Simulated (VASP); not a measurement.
## Mn: single point with revPBE

Mn:

```
Mn
1.0
     2.50103    0.00000    0.00000
    -1.25051    2.16596    0.00000
     0.00000    0.00000    8.11154
Mn
4
Direct
  0.00000 0.00000 0.00000
  0.00000 0.00000 0.50000
  0.33333 0.66667 0.25000
  0.66667 0.33333 0.75000
```

This isn't the form of Mn at room conditions, which is a 58-atom cubic cell.

* Program: VASP 6.6.1
* Task: single point
* Functional: revPBE
* Potentials or basis: VASP PAW PBE potentials, release 64 (Mn_pv)
* Cutoff: 520 eV
* k mesh: 19 × 19 × 5
* Occupations: fermi-dirac, width 0.05 eV
* Spin: collinear spin, ferrimagnetic start
* Starting moments: [0.764, 0.764, -0.681, -0.681] μB
* Dipole correction: no
* Further INCAR settings: ALGO = Normal; EDIFF = 1e-06; NBANDS = 38

```json
{
 "Pressure": "0.7 GPa",
 "Net moment": "0.17 μB per cell",
 "Site moments": "Mn +0.87, -0.78 (each value once) μB",
 "Valence electrons inside the program's atomic spheres": "Mn 11.94, 11.93 (each value once)"
}
```

Stress tensor (GPa, compression positive):
```
0.78 0.00 0.00
0.00 0.78 0.00
0.00 0.00 0.68
```

Levels at points of the mesh, in eV from the Fermi level:
Spin up:
| k point | band 23 | band 24 | band 25 | band 26 | band 27 | band 28 | band 29 | band 30 |
| --- | --- | --- | --- | --- | --- | --- | --- | --- |
| (0.00, 0.00, 0.00) | -0.97 | -0.80 | -0.80 | -0.43 | -0.43 | -0.08 | -0.08 | 0.57 |
Spin down:
| k point | band 24 | band 25 | band 26 | band 27 | band 28 | band 29 |
| --- | --- | --- | --- | --- | --- | --- |
| (0.00, 0.00, 0.00) | -0.98 | -0.98 | -0.37 | -0.37 | 0.23 | 0.23 |

It took 4.6 min on 1 thread of Intel(R) Xeon(R) 6975P-C (Granite Rapids), with other jobs on the host, peak memory 0.36 GiB.

Caveat: the PAW data sets were made with another functional, which shifts forces and pressure a little.
